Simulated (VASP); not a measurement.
Input of a VASP 6.6.1 run:

INCAR

```
SYSTEM = Cs4P4H7O16
ALGO     = Normal         ! electronic algorithm
EDIFF    = 1E-6           ! SCF threshold, eV
ENCUT    = 520            ! plane-wave cutoff, eV
GGA      = PE             ! functional
GGA_COMPAT= .FALSE.      
ISIF     = 2              ! what is computed and relaxed
ISMEAR   = -1             ! smearing method
LASPH    = .TRUE.         ! aspherical terms in the spheres
LCHARG   = .FALSE.        ! write CHGCAR
LREAL    = Auto         
LWAVE    = .FALSE.        ! write WAVECAR
NBANDS   = 100            ! bands
NELECT   = 160.0        
NELM     = 120            ! most SCF steps
PREC     = Accurate       ! precision mode
SIGMA    = 0.05           ! smearing width, eV
```

The input KPOINTS:

```
k-points
0
G
  1 1 1
  0 0 0
```

File POSCAR:

```
Cs4P4H7O16
1.0
   -4.9984530000     -6.6552530000      0.0000000000
    4.9984530000     -6.6552530000      0.0000000000
   -2.4847400000      0.0000000000      7.7298050000
Cs H P O
4 7 4 16
Direct
    0.6202902691      0.6520881063      0.8312499474
    0.3436733282      0.3664574512      0.2436413338
    0.1330509699      0.0840407019      0.7341711725
    0.9139435763      0.8832533146      0.2888818023
    0.9444372729      0.7605016678      0.6665109922
   -0.0121053094      0.2693457179      0.4363111359
    0.0089812449      0.4864169015     -0.0421614776
    0.4693702728      0.3013141775      0.6762395688
    0.5132425118      0.7032551931      0.3675513160
    0.8064459873      0.2532432536      0.0401821262
    0.5451811363     -0.0470933852      0.0496002163
    0.1223630230      0.5910133129      0.7464871365
    0.7989299609      0.4143973161      0.2874069915
    0.6586686030      0.0909497812      0.7723480735
    0.3563733759      0.8912125536      0.2721284690
    0.0386328290      0.6433547679      0.5982815867
    0.8590707872      0.3336712468      0.4519648296
    0.2953730470      0.4640270840      0.6614009021
    0.6174916311      0.5328778590      0.3658177664
    0.0988396275      0.7490169454      0.8852357854
   -0.0602660349      0.4758024540      0.1939893697
    0.8138178192      0.2362549579      0.1602498381
    0.9979224915      0.4940117746      0.8328541276
    0.5528191714      0.1821491311      0.6369371543
    0.3988904292      0.8013494415      0.4310199287
    0.8024236915      0.9441365069      0.6381532264
    0.2088945444      0.0578721736      0.3597244691
    0.7202314758      0.2375382739      0.8402411186
    0.5307514098      0.9291329853      0.1931355319
    0.3229466427      0.7682815946      0.1347770093
    0.5315910569      0.0555842165      0.9075002539
```

Potentials or basis: VASP PAW PBE potentials, release 64 (Cs_sv, H, P, O).

Launch:

```bash
$ cat potpaw_PBE.64/Cs_sv/POTCAR potpaw_PBE.64/H/POTCAR potpaw_PBE.64/P/POTCAR potpaw_PBE.64/O/POTCAR > POTCAR
$ mpirun -np 1 vasp_gam > vasp.out
```

(1) Predict the largest force.

Answers

(1) 4.646 eV/Å.

Caveat: the k points lie up to 0.81 Å⁻¹ apart; the cell carries a net charge on a neutralising background, which shifts energy and pressure.

Timing: the PBE single point behind this (31 atoms in its input) took 94 s on one MPI rank of Intel Xeon Platinum 8259CL (Skylake/Cascade Lake). The host was shared with other jobs.
